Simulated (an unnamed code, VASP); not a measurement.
One calculation of WSe2, two programs

File INCAR:

```
  ALGO = Normal
  EDIFF = 1E-6
  ENCUT = 520
  GGA = PE
  ISIF = 2
  ISMEAR = 0
  IVDW = 12
  LASPH = True
  LCHARG = False
  LREAL = False
  LWAVE = False
  NBANDS = 35
  NELM = 60
  PREC = Accurate
  SIGMA = 0.05
```

KPOINTS

```
k-points
0
Gamma
  9 9 2
```

Contents of POSCAR:

```
WSe2
1.0
    3.2790216039      0.0000000000      0.0000000000
   -1.6395108019      2.8397160085      0.0000000000
    0.0000000000      0.0000000000     12.7878979243
W Se
2 4
Direct
    0.3826340379      0.7652680758      0.2500000000
    0.6666666667      0.3333333333      0.7500000000
    0.3333333333      0.6666666667      0.6182859564
    0.6666666667      0.3333333333      0.1182859564
    0.3333333333      0.6666666667      0.8817140436
    0.6666666667      0.3333333333      0.3817140436
```

Input for the unnamed code:

```yaml
crystal:
  lattice:
    - [3.2790216039, 0.0, 0.0]
    - [-1.6395108019, 2.8397160085, 0.0]
    - [0.0, 0.0, 12.7878979243]
  atoms:
    - { symbol: W, position: [0.3826340379, 0.7652680758, 0.25] }
    - { symbol: W, position: [0.6666666667, 0.3333333333, 0.75] }
    - { symbol: Se, position: [0.3333333333, 0.6666666667, 0.6182859564] }
    - { symbol: Se, position: [0.6666666667, 0.3333333333, 0.1182859564] }
    - { symbol: Se, position: [0.3333333333, 0.6666666667, 0.8817140436] }
    - { symbol: Se, position: [0.6666666667, 0.3333333333, 0.3817140436] }
basis:
  ecutwfc: 420
kpoints:
  mp_grid: { grid: [9, 9, 2] }
hamiltonian:
  xc: pbe
  pseudopotentials: { kind: paw, paw: { folder: soft_1 } }
  dispersion: d3bj
scf:
  occupations: { method: gaussian, width: 0.05 }
output:
  forces: true
  stress: true
  eigenvalues: true
```

Alike in both runs: task single point; functional PBE; dispersion D3(BJ); k mesh 9 × 9 × 2; occupations gaussian, width 0.05 eV; no spin polarisation.

|  | VASP | unnamed code |
| --- | --- | --- |
| version | VASP 6.6.1 | unnamed code |
| potentials or method | VASP PAW PBE potentials, release 64 (W_sv, Se) | scalar-relativistic, plane waves, PAW |
| plane-wave cutoff (eV) | 520 | 420 |
| valence electrons in the cell | 52 | 92 |

|  | VASP | unnamed code | unnamed code less VASP |
| --- | --- | --- | --- |
| gap on the k mesh at the Fermi level (eV) | 1.02 | 1.02 | +0.005 |
| least direct gap on the mesh (eV) | 1.42 | 1.42 | +0.006 |
| pressure (GPa) | 2.8 | 2.4 | -0.34 |
| traceless stress, the component that is largest in VASP (GPa) | -3.96 | -3.87 | +0.087 |
| rms of the force components (eV/Å) | 1.594 | 1.584 | -0.0094 |

Atom by atom the forces differ by 0.024 eV/Å (rms over components). VASP's potentials hold 52 valence electrons a cell and the unnamed code's 92, so a difference there can come from the potentials and not from the codes.

Spin-orbit coupling is off throughout.

Time and hardware:

|  | unnamed code | VASP |
| --- | --- | --- |
| wall time | 31 s | not given |
| run on | 2 threads | 1 core |
| processor | Arm Neoverse N1 | Intel Xeon 6975P-C (Granite Rapids) |
| launch command | `dft run input.yaml --threads 2 --pin off --max-ram 4096MiB --backend cpu --events-out ev --progress --plain --runs-dir out` | `mpirun -np 1 vasp_std > vasp.out` |

Each run was timed once on a shared host, so it is rough. A time includes anything else that the run computed. The unnamed code was a development build. These times show the scale of the cost.
